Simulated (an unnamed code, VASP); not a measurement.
# ZnO: VASP beside the unnamed code

```
CELL_PARAMETERS angstrom
5.43840 0.00000 0.00000
0.00000 5.43840 0.00000
0.00000 0.00000 3.20550
ATOMIC_POSITIONS crystal
Zn 0.18228 0.18228 0.50000
Zn 0.81772 0.81772 0.50000
Zn 0.68228 0.31772 0.00000
Zn 0.31772 0.68228 0.00000
O 0.81784 0.18216 0.50000
O 0.18216 0.81784 0.50000
O 0.68216 0.68216 0.00000
O 0.31784 0.31784 0.00000
```

Alike in both runs: task single point; functional LDA; k mesh 6 × 6 × 8; occupations gaussian, width 0.05 eV; no spin polarisation.

|  | VASP | unnamed code |
| --- | --- | --- |
| version | VASP 6.6.1 | unnamed code |
| potentials or method | VASP PAW LDA potentials, release 64 (Zn, O) | scalar-relativistic, plane waves, PAW |
| plane-wave cutoff (eV) | 600 | 520 |
| valence electrons in the cell | 72 | 72 |

```csv
,VASP,unnamed code,unnamed code less VASP
gap on the k mesh at the Fermi level (eV),0.79,0.78,-0.016
least direct gap on the mesh (eV),0.79,0.78,-0.016
pressure (GPa),1.0,0.0,-1.02
"traceless stress, the component that is largest in VASP (GPa)",0.18,-0.01,-0.185
```

The unnamed code warns that its potentials were made for another functional, while VASP's fit it. LDA's correlation is that of Perdew and Zunger in VASP and of Perdew and Wang (1992) in the unnamed code.

Cost of the runs:

|  | VASP | unnamed code |
| --- | --- | --- |
| wall time | not given | 6.5 s |
| run on | 1 core | 4 threads |
| processor | virtual AMD Turin | Arm Neoverse V1 |
| launch command | `mpirun -np 1 vasp_std > vasp.out` | `dft run input.yaml --threads 4 --pin off --max-ram 8192MiB --backend cpu --events-out ev --progress --plain --runs-dir out` |

Each run was timed once on a host shared with other jobs, which can slow it. A run may also have computed things that aren't shown. The unnamed code was a development build. These times show the scale of the cost.
